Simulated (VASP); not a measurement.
# Fe (Fm-3m) in VASP: single point with PBE

Aim: the single point of Fe with PBE.

All numbers are computed with VASP 6.6.1; they aren't measurements. Logs are shortened: lines on timing, memory, paths and dates and some standing lists are left out, and cuts for length are marked.

## Step 1: The cell of the first run

Symmetry: Fm-3m, No. 225, cubic system. The conventional cell has a = 3.581 Å, b = 3.581 Å, c = 3.581 Å, α = 90.00°, β = 90.00°, γ = 90.00°. Fe (site symmetry m-3m) has 12 Fe at 2.53 Å within 3.3 Å.

This isn't the form of Fe at room conditions, which is bcc.

## Step 2: Single point, PBE, collinear spin, antiferromagnetic start

INCAR reads:

```
PREC     = Accurate       # precision mode
ENCUT    = 520            # plane-wave cutoff, eV
EDIFF    = 1E-7           # SCF threshold, eV
ISMEAR   = -1             # smearing method
SIGMA    = 0.1            # smearing width, eV
LREAL    = F              # projectors in reciprocal space
LASPH    = T              # aspherical terms in the spheres
NELM     = 150            # most SCF steps
ALGO     = Normal         # electronic algorithm
ISIF     = 2              # what is computed and relaxed
LWAVE    = F              # write WAVECAR
LCHARG   = F              # write CHGCAR
ISPIN    = 2              # spin polarisation
MAGMOM   = 4 -4           # initial moments
LORBIT   = 11             # projections on sites
LMAXMIX  = 4              # l up to which the mixer works
GGA      = PE             # functional
NBANDS   = 19             # bands
ISYM     = 0
```

KPOINTS reads:

```
regular mesh
0
Gamma
  14 8 12
```

POSCAR reads:

```
Fe
1.0
    0.0000000000     -1.7905000000     -1.7905000000
   -3.5810000000     -1.7905000000     -1.7905000000
    0.0000000000      1.7905000000     -1.7905000000
Fe
2
Direct
    0.0000000000      0.0000000000      0.0000000000
    0.0000000000      0.5000000000      0.5000000000
```

Potentials or basis: VASP PAW PBE potentials, release 64 (Fe).

Command:

```
$ cat potpaw_PBE.64/Fe/POTCAR > POTCAR
$ mpirun -np 1 vasp_std > vasp.out
```

OUTCAR:

```text
PREC = Accurate
   ENCUT = 520
   EDIFF = 1E-7
   ISMEAR = -1
   LREAL = F
   LASPH = T
   NELM = 150
   ISIF = 2
   ISPIN = 2
   LORBIT = 11
   GGA = PE
   ISYM = 0

 ion  position               nearest neighbor table
   1  0.000  0.000  0.000-   2 2.53   2 2.53   2 2.53   2 2.53   2 2.53   2 2.53   2 2.53   2 2.53

   2  0.000  0.500  0.500-   1 2.53   1 2.53   1 2.53   1 2.53   1 2.53   1 2.53   1 2.53   1 2.53

IMPORTANT INFORMATION: All symmetrisations will be switched off!
NOSYMM: (Re-)initialisation of all symmetry stuff for point group C_1.

----------------------------------------------------------------------------------------

                                     Primitive cell

  volume of cell :      22.9606

  direct lattice vectors                    reciprocal lattice vectors
     0.000000000 -1.790500000 -1.790500000     0.279251606 -0.279251606 -0.279251606
    -3.581000000 -1.790500000 -1.790500000    -0.279251606  0.000000000  0.000000000
     0.000000000  1.790500000 -1.790500000     0.000000000  0.279251606 -0.279251606

  length of vectors
     2.532149383  4.385811384  2.532149383     0.483677969  0.279251606  0.394921408

  position of ions in fractional coordinates (direct lattice)
     0.000000000  0.000000000  0.000000000
     0.000000000  0.500000000  0.500000000

  ion indices of the primitive-cell ions
   primitive index   ion index
                 1           1
                 2           2

----------------------------------------------------------------------------------------

 KPOINTS: regular mesh

Automatic generation of k-mesh.
 Grid dimensions read from file:
 generate k-points for:   14    8   12

 Generating k-lattice:

  Cartesian coordinates                     Fractional coordinates (reciprocal lattice)
     0.019946543 -0.019946543 -0.019946543     0.071428571  0.000000000  0.000000000
    -0.034906451  0.000000000  0.000000000     0.000000000  0.125000000  0.000000000
     0.000000000  0.023270967 -0.023270967     0.000000000  0.000000000  0.083333333

  Length of vectors
     0.034548426  0.034906451  0.032910117

  Shift w.r.t. Gamma in fractional coordinates (k-lattice)
     0.000000000  0.000000000  0.000000000

 -----------------------------------------------------------------------------
|                                                                             |
|           W    W    AA    RRRRR   N    N  II  N    N   GGGG   !!!           |
|           W    W   A  A   R    R  NN   N  II  NN   N  G    G  !!!           |
|           W    W  A    A  R    R  N N  N  II  N N  N  G       !!!           |
|           W WW W  AAAAAA  RRRRR   N  N N  II  N  N N  G  GGG   !            |
|           WW  WW  A    A  R   R   N   NN  II  N   NN  G    G                |
|           W    W  A    A  R    R  N    N  II  N    N   GGGG   !!!           |
|                                                                             |
|     Your reciprocal lattice and k-lattice belong to different lattice       |
|     classes:                                                                |
|                                                                             |
|        The reciprocal lattice is simple tetragonal,                         |
|        whereas your k-lattice is simple monoclinic.                         |
|                                                                             |
|     Results are often still useful ...                                      |
|                                                                             |
 -----------------------------------------------------------------------------

 WARNING: IBZKPT: internal override: KBLOWUP is changed to .FALSE.
      ... skipping the blow-up phase ...

 Subroutine IBZKPT returns following result:
 ===========================================

 Found    676 irreducible k-points:

 Following reciprocal coordinates:
            Coordinates               Weight
  0.000000  0.000000  0.000000      1.000000
  0.071429  0.000000  0.000000      2.000000
  0.142857  0.000000  0.000000      2.000000
  0.214286  0.000000  0.000000      2.000000
  0.285714  0.000000  0.000000      2.000000
  0.357143  0.000000  0.000000      2.000000
[... 16 lines left out ...]
  0.000000  0.250000  0.000000      2.000000
  0.071429  0.250000  0.000000      2.000000
 [... further k-points ...]
   k-points           NKPTS =    676   k-points in BZ     NKDIM =    676   number of bands    NBANDS=     19
   number of dos      NEDOS =    301   number of ions     NIONS =      2
   total plane-waves  NPLWV =  14400
   dimension x,y,z NGX =    20 NGY =   36 NGZ =   20
   dimension x,y,z NGXF=    40 NGYF=   72 NGZF=   40
   ions per type =               2
   NGX,Y,Z   is equivalent  to a cutoff of  13.13, 13.65, 13.13 a.u.
   NGXF,Y,Z  is equivalent  to a cutoff of  26.26, 27.29, 26.26 a.u.
 SYSTEM =  unknown system
   PREC   = accura    normal or accurate (medium, high low for compatibility)
   ISTART =      0    job   : 0-new  1-cont  2-samecut
   ICHARG =      2    charge: 1-file 2-atom 10-const
   ISPIN  =      2    spin polarized calculation?
   LNONCOLLINEAR =      F non collinear calculations
   LSORBIT =      F    spin-orbit coupling
   LASPH  =      T    aspherical Exc in radial PAW
   ENCUT  =  520.0 eV  38.22 Ry    6.18 a.u.   4.71  8.15  4.71*2*pi/ulx,y,z
   NELM   =    150;   NELMIN=  2; NELMDL= -5     # of ELM steps
   EDIFF  = 0.1E-06   stopping-criterion for ELM
   LREAL  =      F    real-space projection
   EDIFFG = 0.1E-05   stopping-criterion for IOM
   NSW    =      0    number of steps for IOM
   IBRION =     -1    ionic relax: 0-MD 1-quasi-New 2-CG
   NFREE  =      0    steps in history (QN), initial steepest desc. (CG)
   ISIF   =      2    stress and relaxation
   ISYM   =      0    0-nonsym 1-usesym 2-fastsym
   POTIM  = 0.5000    time-step for ionic-motion
   TEBEG  =    0.0;   TEEND  =   0.0 temperature during run
   PSTRESS=    0.0 pullay stress
   NELECT =      16.0000    total number of electrons
   NUPDOWN=      -1.0000    fix difference up-down
   EMIN   =  10.00;   EMAX   =-10.00  energy-range for DOS
   EFERMI =   0.00;   METHOD = LEGACY
   ISMEAR =    -1;   SIGMA  =   0.10  broadening in eV -4-tet -1-fermi 0-gaus
   EFERMI_NEDOS =   21; number of points for ismear=-14 and -15
   IALGO  =     38    algorithm
   IMIX   =      4    mixing-type and parameters
     AMIX     =   0.40;   BMIX     =  1.00
     AMIX_MAG =   1.60;   BMIX_MAG =  1.00
  volume/ion in A,a.u.               =      11.48        77.47
  Fermi-wavevector in a.u.,A,eV,Ry     =   1.451400  2.742749 28.661522  2.106562
  Thomas-Fermi vector in A             =   2.568902
   LORBIT       =     11    0 simple, 1 ext, 2 COOP (PROOUT), +10 PAW based schemes
   GGA     = PE    functional components
   LHFCALC =     F    Hartree Fock is set to
   AEXX    =    0.0000 exact exchange contribution
   IVDW    =     0    specifies the selected vdW correction
   LEPSILON=     F    determine dielectric tensor
   LRPA    =     F    only Hartree local field effects (RPA)
 spin polarized calculation
  energy-cutoff  :      520.00
  volume of cell :       22.96
 maximum number of plane-waves:       633
   NGX =  9   NGY = 17   NGZ =  9

 number of electron      16.0000004 magnetization      -0.0018490

 number of electron      16.0000004 magnetization       0.0000290

 Free energy of the ion-electron system (eV)
  ---------------------------------------------------
  ext. energy  EPLUGINS =         0.00000000
  ---------------------------------------------------
  free energy    TOTEN  =       -16.22975282 eV

  energy without entropy =      -16.11765247  energy(sigma->0) =      -16.17370264

 E-fermi :   5.9682     XC(G=0): -13.0836

 val. band max:        5.9657231865   @ k =  -0.3571   0.2500   0.3333
 cond. band min:       5.9711746137   @ k =   0.2857   0.5000   0.4167
 fundamental gap:      0.0054514272
 Fermi energy:         5.9682424456

 spin component 1

 k-point     1 :       0.0000    0.0000    0.0000
  band No.  band energies     occupation
      1      -2.5867      1.00000
      2       1.3326      1.00000
      3       2.0073      1.00000
      4       4.0437      1.00000
      5       4.0442      1.00000
      6       4.4166      1.00000
[... 11 lines left out ...]
     18      29.6904      0.00000
     19      32.6327      0.00000

 k-point     2 :       0.0714    0.0000    0.0000
  band No.  band energies     occupation
      1      -2.3885      1.00000
      2       1.4197      1.00000
      3       2.0817      1.00000
      4       3.9887      1.00000
      5       4.0863      1.00000
      6       4.4397      1.00000
[... 476 lines left out ...]
 k-point    24 :       0.0714    0.2500    0.0000
  band No.  band energies     occupation
      1      -2.0485      1.00000
      2       1.4568      1.00000
      3       2.1900      1.00000
      4       4.0093      1.00000
      5       4.1611      1.00000
      6       4.3594      1.00000
[... 11 lines left out ...]
     18      29.3053      0.00000
     19      30.6123      0.00000

 [... further k-points ...]

 spin component 2

 k-point     1 :       0.0000    0.0000    0.0000
  band No.  band energies     occupation
      1      -2.5867      1.00000
      2       1.3326      1.00000
      3       2.0073      1.00000
      4       4.0438      1.00000
      5       4.0442      1.00000
      6       4.4166      1.00000
[... 11 lines left out ...]
     18      29.6904      0.00000
     19      32.6566      0.00000

 k-point     2 :       0.0714    0.0000    0.0000
  band No.  band energies     occupation
      1      -2.3885      1.00000
      2       1.4197      1.00000
      3       2.0818      1.00000
      4       3.9887      1.00000
      5       4.0863      1.00000
      6       4.4398      1.00000
[... 476 lines left out ...]
 k-point    24 :       0.0714    0.2500    0.0000
  band No.  band energies     occupation
      1      -2.0484      1.00000
      2       1.4568      1.00000
      3       2.1900      1.00000
      4       4.0093      1.00000
      5       4.1611      1.00000
      6       4.3594      1.00000
[... 11 lines left out ...]
     18      29.3053      0.00000
     19      30.6103      0.00000

 [... further k-points ...]

------------------------ aborting loop because EDIFF is reached ----------------------------------------

  FORCE on cell =-STRESS in cart. coord.  units (eV):
  Direction    XX          YY          ZZ          XY          YZ          ZX
  --------------------------------------------------------------------------------------
  -------------------------------------------------------------------------------------
  Total       -0.3061340     -2.3247206     -2.3245860      0.0003875      0.0079479      0.0003877
  in kB      -21.3618660   -162.2177489   -162.2083629      0.0270402      0.5545976      0.0270503
  external PRESSURE =    -115.2626593 kB  Pullay stress =       0.0000000 kB

 VOLUME and BASIS-vectors are now :
 -----------------------------------------------------------------------------
  energy-cutoff  :      520.00
  volume of cell :       22.96
      direct lattice vectors                 reciprocal lattice vectors
     0.000000000 -1.790500000 -1.790500000     0.279251606 -0.279251606 -0.279251606
    -3.581000000 -1.790500000 -1.790500000    -0.279251606  0.000000000  0.000000000
     0.000000000  1.790500000 -1.790500000     0.000000000  0.279251606 -0.279251606

 POSITION                                       TOTAL-FORCE (eV/Angst)
 -----------------------------------------------------------------------------------
      0.00000      0.00000      0.00000         0.000000     -0.000000      0.000000
     -1.79050      0.00000     -1.79050        -0.000000      0.000000     -0.000000
 -----------------------------------------------------------------------------------
    total drift:                                0.000000      0.000000     -0.000000

  FREE ENERGIE OF THE ION-ELECTRON SYSTEM (eV)
  ---------------------------------------------------
  free  energy   TOTEN  =       -16.2297528234 eV

  energy  without entropy=      -16.1176524659  energy(sigma->0) =      -16.17370264

 total charge

# of ion       s       p       d       tot
------------------------------------------
    1        0.488   0.541   6.208   7.237
    2        0.488   0.541   6.208   7.237
--------------------------------------------------
tot          0.976   1.082  12.416  14.475

 magnetization (x)

# of ion       s       p       d       tot
------------------------------------------
    1        0.021   0.035   1.643   1.699
    2       -0.021  -0.035  -1.643  -1.699
--------------------------------------------------
tot         -0.000  -0.000   0.000   0.000
```

It took 9.4 min on 1 thread of Intel Xeon 8259CL, shared host; peak memory 0.49 GiB.

What came out:

```
Free energy                                           : -16.2298 eV
Pressure                                              : -11.5 GPa
Band gap on the k mesh                                : zero (filled and empty bands overlap)
Net moment                                            : 0.00 μB per cell
Site moments                                          : Fe +1.70, -1.70 μB
Valence electrons inside the program's atomic spheres : Fe 7.24
```

Caveat: the stress differs along the axes, from -16 to -2 GPa; the antiferromagnetic order is the one typed at the start, and another may lie lower.
